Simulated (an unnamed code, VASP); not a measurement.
# One calculation of Ga2BAs3, two programs

```
Ga B As
1.0
    -1.90197    1.90197    8.31708
     1.90197   -1.90197    8.31708
     1.90197    1.90197   -8.31708
Ga B As
2 1 3
Direct
  0.65970 0.65970 0.00000
  0.34030 0.34030 0.00000
  0.00000 0.00000 0.00000
  0.75000 0.25000 0.50000
  0.43208 0.93208 0.50000
  0.06792 0.56792 0.50000
```

Alike in both runs: functional PBE; k mesh 6 × 6 × 6; occupations gaussian, width 0.2 eV; no spin polarisation.

The unnamed code relaxed the structure, and its values are those at the end. VASP's run is a single point on that final structure, the one shown.

```csv
,VASP,unnamed code
version,VASP 6.6.1,unnamed code
potentials or method,"VASP PAW PBE potentials, release 64 (Ga_d, B, As)","scalar-relativistic, plane waves, PAW"
plane-wave cutoff (eV),520,420
valence electrons in the cell,44,74
```

The unnamed code gave:

| Quantity | Value |
| --- | --- |
| gap on the k mesh at the Fermi level (eV) | 0.47 |
| least direct gap on the mesh (eV) | 0.47 |
| pressure (GPa) | 0.3 |
| rms of the force components (eV/Å) | 0.009 |

Which values does VASP return?

gap on the k mesh at the Fermi level (eV): 0.47; least direct gap on the mesh (eV): 0.47; pressure (GPa): 0.5; rms of the force components (eV/Å): 0.011.

VASP's potentials hold 44 valence electrons a cell and the unnamed code's 74, so a difference there can come from the potentials and not from the codes.

Run times:

|  | unnamed code | VASP |
| --- | --- | --- |
| wall time | 104 s | not given |
| run on | 1 thread | 1 core |
| processor | Intel Xeon Platinum 8259CL (Skylake/Cascade Lake) | Intel Xeon Platinum 8375C (Ice Lake) |
| launch command | `dft run input.yaml --threads 1 --pin off --max-ram 2560MiB --backend cpu --events-out ev --progress --plain --runs-dir out` | `mpirun -np 1 vasp_std > vasp.out` |

Each run was timed once on a shared host, so it is rough. The unnamed code's time covers its whole relaxation, of 5 steps. The unnamed code was a development build. These times show the scale of the cost.
